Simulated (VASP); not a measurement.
## NbAl2B3: single point with PBE

NbAl2B3:

```
Al Nb B
1.0
     4.78120    0.00000    0.00000
    -2.39060    4.14064    0.00000
     0.00000    0.00000    4.41846
Al Nb B
2 1 3
Direct
  0.33333 0.66667 0.50000
  0.66667 0.33333 0.50000
  0.00000 0.00000 0.50000
  0.33333 0.66667 0.00000
  0.66667 0.33333 0.00000
  0.00000 0.00000 0.00000
```

The cell was generated, and may not be a known phase.

```
Program                : VASP 6.6.1
Task                   : single point
Functional             : PBE
Potentials or basis    : VASP PAW PBE potentials, release 64 (Al, Nb_sv, B)
Cutoff                 : 520 eV
k mesh                 : 12 × 12 × 8
Occupations            : gaussian, width 0.1 eV
Spin                   : no spin polarisation
Dipole correction      : no
Further INCAR settings : ALGO = Normal; EDIFF = 1e-06; NBANDS = 23
```

The pressure is -0.1 GPa and the band gap on the k mesh is zero (bands 14 and 15 overlap by 1.12 eV).

Levels at points of the mesh, in eV from the Fermi level:
```tsv
k point	band 10	band 11	band 12	band 13	band 14	band 15	band 16	band 17	band 18	band 19
(0.00, 0.00, 0.00)	-3.39	-2.40	-1.28	-1.28	-0.15	0.44	0.44	1.05	1.05	2.19
(0.50, 0.00, 0.00)	-2.24	-1.67	-1.38	-0.71	-0.44	0.17	1.30	1.66	1.83	1.88
(0.00, 0.00, 0.50)	-2.45	-2.45	-2.31	-2.31	-1.94	-0.99	-0.99	2.02	2.64	2.64
(0.50, 0.00, 0.50)	-3.53	-2.84	-1.27	-0.94	-0.21	0.16	1.47	1.65	2.22	3.00
```

Run time: 5.2 min on 1 thread of Intel Xeon 8259CL, with other jobs on the host, peak memory 0.33 GiB.
